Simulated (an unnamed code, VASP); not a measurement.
# Two plane-wave programs on BaCaTe2

Contents of INCAR:

```
SYSTEM = BaCaTe2
ALGO = Normal ; EDIFF = 1E-6
ENCUT = 520 ; GGA = PE
ISIF = 2 ; ISMEAR = 0
LASPH = .TRUE. ; LCHARG = .FALSE.
LREAL = .FALSE. ; LWAVE = .FALSE.
NBANDS = 24 ; NELM = 100
PREC = Accurate ; SIGMA = 0.01
```

File KPOINTS:

```
k-points
0
G
  6 6 6
  0 0 0
```

File POSCAR:

```
BaCaTe2
1.0
    2.4243423228      1.3996946926      7.9300224053
   -2.4243423228      1.3996946926      7.9300224053
    0.0000000000     -2.7993893853      7.9300224053
Ca Ba Te
1 1 2
Direct
    1.0000000000      0.0000000000      0.0000000000
    0.5000000000      0.5000000000      0.5000000000
    0.2584182469      0.2584182469      0.2584182469
    0.7415817531      0.7415817531      0.7415817531
```

Input for the unnamed code:

```yaml
crystal:
  lattice:
    - [2.4243423228, 1.3996946926, 7.9300224053]
    - [-2.4243423228, 1.3996946926, 7.9300224053]
    - [0.0, -2.7993893853, 7.9300224053]
  atoms:
    - { symbol: Ca, position: [1.0, 0.0, 0.0] }
    - { symbol: Ba, position: [0.5, 0.5, 0.5] }
    - { symbol: Te, position: [0.2584182469, 0.2584182469, 0.2584182469] }
    - { symbol: Te, position: [0.7415817531, 0.7415817531, 0.7415817531] }
kpoints:
  mp_grid: { grid: [6, 6, 6] }
hamiltonian:
  xc: pbe
scf:
  occupations: { method: fixed }
  n_extra_bands: 5
output:
  forces: true
  stress: true
  eigenvalues: true
```

Alike in both runs: task single point; functional PBE; k mesh 6 × 6 × 6; no spin polarisation.

|  | VASP | unnamed code |
| --- | --- | --- |
| version | VASP 6.6.1 | unnamed code |
| potentials or method | VASP PAW PBE potentials, release 64 (Ca_sv, Ba_sv, Te) | plane waves, PAW |
| plane-wave cutoff (eV) | 520 | 420 |
| occupations | gaussian, width 0.01 eV | fixed |
| valence electrons in the cell | 32 | 52 |

```tsv
	VASP	unnamed code	unnamed code less VASP
gap on the k mesh at the Fermi level (eV)	1.57	1.62	+0.048
pressure (GPa)	-1.5	-1.7	-0.20
rms of the force components (eV/Å)	0.003	0.011	+0.0083
```

Atom by atom the forces differ by 0.014 eV/Å (rms over components). VASP's potentials hold 32 valence electrons a cell and the unnamed code's 52, so a difference there can come from the potentials and not from the codes.

Neither program's run includes spin-orbit coupling.

Cost of the runs:

|  | unnamed code | VASP |
| --- | --- | --- |
| wall time | 8.3 s | not given |
| run on | 2 threads | 1 core |
| processor | Arm Neoverse N1 | Intel Xeon 6975P-C (Granite Rapids) |
| launch command | `dft run input.yaml --threads 2 --pin off --max-ram 2764MiB --backend cpu --events-out ev --progress --plain --runs-dir out` | `mpirun -np 1 vasp_std > vasp.out` |

Each run was timed once on a host shared with other jobs, which can slow it. A time includes anything else that the run computed. The unnamed code was a development build. These times show the scale of the cost.
